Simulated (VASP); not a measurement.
Wanted: the native input for a VASP 6.6.1 run.

| Property | Result |
| --- | --- |
| Task | single point |
| Functional | PBE |
| Potentials or basis | VASP PAW PBE potentials, release 64 (Sr_sv) |
| Cutoff | 520 eV |
| k mesh | 11 × 11 × 3 |
| Occupations | fermi-dirac, width 0.1 eV |
| Spin | no spin polarisation |
| Dipole correction | no |
| Further INCAR settings | ALGO = Normal; EDIFF = 1e-06; NBANDS = 28 |

The structure of Sr lies in POSCAR:

```
Sr
1.0
    4.1526200271      0.0000000000      0.0000000000
   -2.0763100135      3.5962744357      0.0000000000
    0.0000000000      0.0000000000     13.5900382319
Sr
4
Direct
    0.0000000000      0.0000000000      0.0000000000
    1.0000000000      1.0000000000      0.5000000000
    0.3333333333      0.6666666667      0.2500000000
    0.6666666667      0.3333333333      0.7500000000
```

This isn't the form of Sr at room conditions, which is fcc.

One way to write it, as run:

INCAR

```
SYSTEM = Sr
PREC = Accurate
ENCUT = 520
EDIFF = 1E-6
ISMEAR = -1
SIGMA = 0.1
LREAL = .FALSE.
LASPH = .TRUE.
NELM = 60
ALGO = Normal
ISIF = 2
LWAVE = .FALSE.
LCHARG = .FALSE.
GGA = PE
NBANDS = 28
```

KPOINTS

```
regular mesh
0
G
  11 11 3
  0 0 0
```

Potentials or basis: VASP PAW PBE potentials, release 64 (Sr_sv).

The run is started by

```console
$ cat potpaw_PBE.64/Sr_sv/POTCAR > POTCAR
$ mpirun -np 1 vasp_std > vasp.out
```

It gave:

```
Pressure               : 1.1 GPa
Band gap on the k mesh : zero (bands 20 and 21 overlap by 0.09 eV)
```

It took 3.1 min on 1 thread of Oxide Virtual Turin-like Processor, on a shared host, peak memory 0.34 GiB.
